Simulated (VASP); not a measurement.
## Rh: single point with PBE

The system is Rh.

```
CELL_PARAMETERS angstrom
4.48953 0.00000 0.00000
-2.24477 3.88805 0.00000
0.00000 0.00000 2.75228
ATOMIC_POSITIONS crystal
Rh 0.00000 0.00000 0.00000
Rh 0.33333 0.66667 0.50000
Rh 0.66667 0.33333 0.50000
```

This isn't the form of Rh at room conditions, which is fcc.

```yaml
Program: VASP 6.6.1
Task: single point
Functional: PBE
Potentials_or_basis: VASP PAW PBE potentials, release 64 (Rh_pv)
Cutoff: 520 eV
k_mesh: 6 × 6 × 6
Occupations: gaussian, width 0.1 eV
Spin: no spin polarisation
```

| Item | Value |
| --- | --- |
| Pressure | -18.8 GPa |
| Band gap on the k mesh | zero (an odd number of electrons rules out a gap without spin polarisation) |

Stress tensor (GPa, compression positive):
```
-20.37   0.00   0.00
  0.00 -20.37   0.00
  0.00   0.00 -15.66
```

Levels at points of the mesh, in eV from the Fermi level:
| k point | band 21 | band 22 | band 23 | band 24 | band 25 | band 26 |
| --- | --- | --- | --- | --- | --- | --- |
| (0.00, 0.00, 0.00) | -1.29 | -1.22 | -1.22 | 0.63 | 0.63 | 7.62 |
| (0.50, 0.00, 0.00) | -0.18 | 0.08 | 0.11 | 0.13 | 0.38 | 0.66 |
| (0.00, 0.00, 0.50) | -0.03 | 0.29 | 0.29 | 1.27 | 2.47 | 3.19 |
| (0.50, 0.00, 0.50) | -0.30 | 0.12 | 0.48 | 0.95 | 2.85 | 3.22 |

Run time: 21 s on 1 thread of Intel(R) Xeon(R) 6975P-C (Granite Rapids), on a shared host, peak memory 0.17 GiB.

Caveat: the k points lie up to 0.38 Å⁻¹ apart, too coarse for converged energies and pressures of a metal.
